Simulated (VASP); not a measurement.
# SnSe in VASP: further runs

The runs below take SnSe through single point, with r2SCAN.

Everything below comes from runs of VASP 6.6.1. Logs are shortened: lines on timing, memory, paths and dates and some standing lists are left out, and cuts for length are marked.

### Step 1. The cell of the first run

The cell holds a slab with vacuum, 4 atoms: a = 4.285 Å, b = 4.285 Å, c = 10.991 Å, α = 90.00°, β = 90.00°, γ = 90.00°.

### Step 2. Single point, r2SCAN

File POSCAR:

```
SnSe
1.0
    4.2853274191      0.0000000000      0.0000000000
    0.0000000000      4.2853274191      0.0000000000
    0.0000000000      0.0000000000     10.9906921300
Sn Se
2 2
Direct
    0.5000000000      0.0000000000      0.3801903921
    0.0000000000      0.5000000000      0.6357321721
    0.5000000000      0.0000000000      0.6160394900
    0.0000000000      0.5000000000      0.3839605100
```

File INCAR.step1:

```
SYSTEM = SnSe
PREC = Accurate
ENCUT = 520
ISMEAR = 0
SIGMA = 0.05
LREAL = .FALSE.
LASPH = .TRUE.
NELM = 80
NBANDS = 28
GGA = PE
ALGO = Normal
EDIFF = 1E-4
LWAVE = .TRUE.
LCHARG = .FALSE.
```

File INCAR.step2:

```
SYSTEM = SnSe
PREC = Accurate
ENCUT = 520
EDIFF = 1E-7
ISMEAR = 0
SIGMA = 0.05
LREAL = .FALSE.
LASPH = .TRUE.
NELM = 80
ALGO = Normal
ISIF = 2
LWAVE = .FALSE.
LCHARG = .FALSE.
METAGGA = R2SCAN
LMIXTAU = .TRUE.
NBANDS = 28
ISTART = 1
```

File KPOINTS:

```
regular mesh
0
G
  6 6 4
  0 0 0
```

Potentials or basis: VASP PAW PBE potentials, release 64 (Sn_d, Se).

The run is started by

```sh
$ cat potpaw_PBE.64/Sn_d/POTCAR potpaw_PBE.64/Se/POTCAR > POTCAR
$ cp INCAR.step1 INCAR
$ mpirun -np 1 vasp_std > vasp.out
$ cp INCAR.step2 INCAR
$ mpirun -np 1 vasp_std > vasp.out
```

OUTCAR:

```text
SYSTEM = SnSe
   PREC = Accurate
   ENCUT = 520
   EDIFF = 1E-7
   ISMEAR = 0
   LREAL = .FALSE.
   LASPH = .TRUE.
   NELM = 80
   ISIF = 2
   METAGGA = R2SCAN
   ISTART = 1

 ion  position               nearest neighbor table
   1  0.500  0.000  0.380-   3 2.59   4 3.03   4 3.03   4 3.03   4 3.03
   2  0.000  0.500  0.636-   4 2.77   3 3.04   3 3.04   3 3.04   3 3.04
   3  0.500  0.000  0.616-   1 2.59   2 3.04   2 3.04   2 3.04   2 3.04
   4  0.000  0.500  0.384-   2 2.77   1 3.03   1 3.03   1 3.03   1 3.03

  LATTYP: Found a simple tetragonal cell.
 ALAT       =     4.2853274191
 C/A-ratio  =     2.5647263453

  Lattice vectors:

 A1 = (   4.2853274191,   0.0000000000,   0.0000000000)
 A2 = (   0.0000000000,   4.2853274191,   0.0000000000)
 A3 = (   0.0000000000,   0.0000000000,  10.9906921300)

Analysis of symmetry for initial positions (statically):
=====================================================================
 Subroutine PRICEL returns:
 Original cell was already a primitive cell.

 Routine SETGRP: Setting up the symmetry group for a
 simple tetragonal supercell.

 Subroutine GETGRP returns: Found  8 space group operations
 (whereof  4 operations were pure point group operations)
 out of a pool of 16 trial point group operations.

The static configuration has the point symmetry C_2v.
 The point group associated with its full space group is C_4v.

Analysis of symmetry for dynamics (positions and initial velocities):
=====================================================================
 Subroutine PRICEL returns:
 Original cell was already a primitive cell.

 Routine SETGRP: Setting up the symmetry group for a
 simple tetragonal supercell.

 Subroutine GETGRP returns: Found  8 space group operations
 (whereof  4 operations were pure point group operations)
 out of a pool of 16 trial point group operations.

The dynamic configuration has the point symmetry C_2v.
 The point group associated with its full space group is C_4v.

 Subroutine INISYM returns: Found  8 space group operations
 (whereof  4 operations are pure point group operations),
 and found     1 'primitive' translations

----------------------------------------------------------------------------------------

                                     Primitive cell

  volume of cell :     201.8334

  direct lattice vectors                    reciprocal lattice vectors
     4.285327419  0.000000000  0.000000000     0.233354398  0.000000000  0.000000000
[... 86 lines left out ...]
   LSORBIT =      F    spin-orbit coupling
   LASPH  =      T    aspherical Exc in radial PAW
   ENCUT  =  520.0 eV  38.22 Ry    6.18 a.u.   7.97  7.97 20.44*2*pi/ulx,y,z
   NELM   =     80;   NELMIN=  2; NELMDL=  0     # of ELM steps
   EDIFF  = 0.1E-06   stopping-criterion for ELM
   LREAL  =      F    real-space projection
   EDIFFG = 0.1E-05   stopping-criterion for IOM
   NSW    =      0    number of steps for IOM
   IBRION =     -1    ionic relax: 0-MD 1-quasi-New 2-CG
   NFREE  =      0    steps in history (QN), initial steepest desc. (CG)
   ISIF   =      2    stress and relaxation
   ISYM   =      2    0-nonsym 1-usesym 2-fastsym
   POTIM  = 0.5000    time-step for ionic-motion
   TEBEG  =    0.0;   TEEND  =   0.0 temperature during run
   PSTRESS=    0.0 pullay stress
   NELECT =      40.0000    total number of electrons
   NUPDOWN=      -1.0000    fix difference up-down
   EMIN   =  10.00;   EMAX   =-10.00  energy-range for DOS
   EFERMI =   0.00;   METHOD = LEGACY
   ISMEAR =     0;   SIGMA  =   0.05  broadening in eV -4-tet -1-fermi 0-gaus
   EFERMI_NEDOS =   21; number of points for ismear=-14 and -15
   IALGO  =     38    algorithm
   IMIX   =      4    mixing-type and parameters
     AMIX     =   0.40;   BMIX     =  1.00
     AMIX_MAG =   1.60;   BMIX_MAG =  1.00
  volume/ion in A,a.u.               =      50.46       340.51
  Fermi-wavevector in a.u.,A,eV,Ry     =   0.954473  1.803693 12.395171  0.911019
  Thomas-Fermi vector in A             =   2.083223
   LORBIT       =      0    0 simple, 1 ext, 2 COOP (PROOUT), +10 PAW based schemes
   METAGGA = R2SCAN    functional components
   LHFCALC =     F    Hartree Fock is set to
   AEXX    =    0.0000 exact exchange contribution
   IVDW    =     0    specifies the selected vdW correction
   LEPSILON=     F    determine dielectric tensor
   LRPA    =     F    only Hartree local field effects (RPA)
 non-spin polarized calculation
 Gauss-broadening in eV      SIGMA  =   0.05
  energy-cutoff  :      520.00
  volume of cell :      201.83
 maximum number of plane-waves:      5480
 NGX is ok and might be reduce to    32

 number of electron      40.0000021 magnetization

 Free energy of the ion-electron system (eV)
  ---------------------------------------------------
  ext. energy  EPLUGINS =         0.00000000
  ---------------------------------------------------
  free energy    TOTEN  =       -79.51704406 eV

  energy without entropy =      -79.51704406  energy(sigma->0) =      -79.51704406

 E-fermi :   0.8684     XC(G=0):  -6.2102

 val. band max:        0.5935572321   @ k =   0.5000   0.0000   0.0000
 cond. band min:       2.1876341405   @ k =   0.5000   0.0000   0.0000
 fundamental gap:      1.5940769084
 Fermi energy:         0.8683617870

 k-point     1 :       0.0000    0.0000    0.0000
  band No.  band energies     occupation
      1     -21.4870      2.00000
      2     -21.4813      2.00000
      3     -21.4328      2.00000
      4     -21.4169      2.00000
      5     -21.4169      2.00000
      6     -21.1487      2.00000
[... 733 lines left out ...]
     27       7.1670      0.00000
     28       7.3308      0.00000

 [... further k-points ...]
[... 5 lines left out ...]
  --------------------------------------------------------------------------------------
  -------------------------------------------------------------------------------------
  Total       -0.0057087     -0.0057087      0.3785740      0.0000000      0.0000000      0.0000000
  in kB       -0.0453159     -0.0453159      3.0051652      0.0000000      0.0000000      0.0000000
  external PRESSURE =       0.9715111 kB  Pullay stress =       0.0000000 kB

 VOLUME and BASIS-vectors are now :
 -----------------------------------------------------------------------------
  energy-cutoff  :      520.00
  volume of cell :      201.83
      direct lattice vectors                 reciprocal lattice vectors
     4.285327419  0.000000000  0.000000000     0.233354398  0.000000000  0.000000000
     0.000000000  4.285327419  0.000000000     0.000000000  0.233354398  0.000000000
     0.000000000  0.000000000 10.990692130     0.000000000  0.000000000  0.090986081

 POSITION                                       TOTAL-FORCE (eV/Angst)
 -----------------------------------------------------------------------------------
      2.14266      0.00000      4.17856         0.000000      0.000000     -0.742075
      0.00000      2.14266      6.98714         0.000000      0.000000     -0.524575
      2.14266      0.00000      6.77070         0.000000      0.000000      0.721734
      0.00000      2.14266      4.21999         0.000000      0.000000      0.544915
 -----------------------------------------------------------------------------------
    total drift:                                0.000000      0.000000      0.003577

  FREE ENERGIE OF THE ION-ELECTRON SYSTEM (eV)
  ---------------------------------------------------
  free  energy   TOTEN  =       -79.5170440600 eV

  energy  without entropy=      -79.5170440600  energy(sigma->0) =      -79.51704406
```

It took 5.2 min on 1 thread of Intel Xeon Platinum 8559C (Emerald Rapids), shared host; peak memory 0.4 GiB.

What came out:

```
Free energy            : -79.5170 eV
Largest force          : 0.742 eV/Å
Band gap on the k mesh : 1.59 eV
```

Forces in eV/Å, atoms in the order of the input:
```
Sn   0.000  0.000 -0.742
Sn   0.000  0.000 -0.525
Se   0.000  0.000  0.722
Se   0.000  0.000  0.545
```

Levels at points of the mesh, in eV from the valence-band top:
```
           k point  band 18  band 19  band 20  band 21  band 22  band 23
(0.00, 0.00, 0.00)    -1.93    -1.93    -0.44     1.73     4.08     4.08
(0.50, 0.00, 0.00)    -1.61    -0.55     0.00     1.59     1.82     2.04
(0.50, 0.50, 0.00)    -3.44    -1.93    -1.87     3.53     4.25     4.72
(0.00, 0.00, 0.50)    -1.93    -1.93    -0.44     1.60     4.08     4.58
(0.50, 0.00, 0.50)    -1.61    -0.55     0.00     1.60     1.82     2.04
(0.50, 0.50, 0.50)    -3.44    -1.93    -1.87     3.50     4.21     4.74
```

Caveat: the cell differs from its parent crystal (all Sn atoms moved +0.087 Å, as atom 1 towards its neighbour atom 3 (Se) at 2.680 Å); there is no dipole correction, which matters where the two faces differ; the PAW data sets were made with another functional, which shifts forces and pressure a little; spin-orbit coupling is left out, which moves the levels of the heavy elements.

### Step 3. Single point, r2SCAN

POSCAR: that of step 2 with these lines changed.

```diff
@@ -8,4 +8,4 @@
 Direct
-    0.5000000000      0.0000000000      0.3801903921
-    0.0000000000      0.5000000000      0.6357321721
+    0.5000000000      0.0000000000      0.3779157400
+    0.0000000000      0.5000000000      0.6334575200
     0.5000000000      0.0000000000      0.6160394900
```

File INCAR.step1:

```
SYSTEM = SnSe
  PREC = Accurate
  ENCUT = 520
  ISMEAR = 0
  SIGMA = 0.05
  LREAL = .FALSE.
  LASPH = .TRUE.
  NELM = 60
  NBANDS = 28
  GGA = PE
  ALGO = Normal
  EDIFF = 1E-4
  LWAVE = .TRUE.
  LCHARG = .FALSE.
```

File INCAR.step2:

```
SYSTEM = SnSe
  PREC = Accurate
  ENCUT = 520
  EDIFF = 1E-7
  ISMEAR = 0
  SIGMA = 0.05
  LREAL = .FALSE.
  LASPH = .TRUE.
  NELM = 60
  ALGO = Normal
  ISIF = 2
  LWAVE = .FALSE.
  LCHARG = .FALSE.
  METAGGA = R2SCAN
  LMIXTAU = .TRUE.
  NBANDS = 28
  ISTART = 1
```

KPOINTS is that of step 2.

Potentials or basis: VASP PAW PBE potentials, release 64 (Sn_d, Se).

The run is started by

```sh
$ cat potpaw_PBE.64/Sn_d/POTCAR potpaw_PBE.64/Se/POTCAR > POTCAR
$ cp INCAR.step1 INCAR
$ mpirun -np 1 vasp_std > vasp.out
$ cp INCAR.step2 INCAR
$ mpirun -np 1 vasp_std > vasp.out
```

Run time: 5.8 min. Hardware: 1 thread of Intel Xeon Platinum 8559C (Emerald Rapids), shared host; peak memory 0.4 GiB.

The run converged. Its results:

* Free energy: -79.5441 eV
* Largest force: 0.514 eV/Å
* Band gap on the k mesh: 1.69 eV (least direct gap 1.70 eV)

Forces on the atoms (eV/Å):
```
Sn   0.000  0.000 -0.514
Sn   0.000  0.000 -0.389
Se   0.000  0.000  0.496
Se   0.000  0.000  0.407
```

Levels at points of the mesh, in eV from the valence-band top:
```tsv
k point	band 18	band 19	band 20	band 21	band 22	band 23
(0.00, 0.00, 0.00)	-1.86	-1.86	-0.36	1.83	4.14	4.16
(0.50, 0.00, 0.00)	-1.58	-0.40	0.00	1.70	1.86	2.16
(0.50, 0.50, 0.00)	-3.37	-1.85	-1.81	3.70	4.22	4.91
(0.00, 0.00, 0.50)	-1.86	-1.86	-0.36	1.69	4.16	4.68
(0.50, 0.00, 0.50)	-1.58	-0.40	0.00	1.70	1.86	2.16
(0.50, 0.50, 0.50)	-3.37	-1.85	-1.81	3.67	4.18	4.93
```

Caveat: the cell differs from its parent crystal (all Sn atoms moved +0.062 Å, as atom 1 towards its neighbour atom 3 (Se) at 2.680 Å); there is no dipole correction, which matters where the two faces differ; the PAW data sets were made with another functional, which shifts forces and pressure a little; spin-orbit coupling is left out, which moves the levels of the heavy elements.

(Part 1 of 2 ends here.)
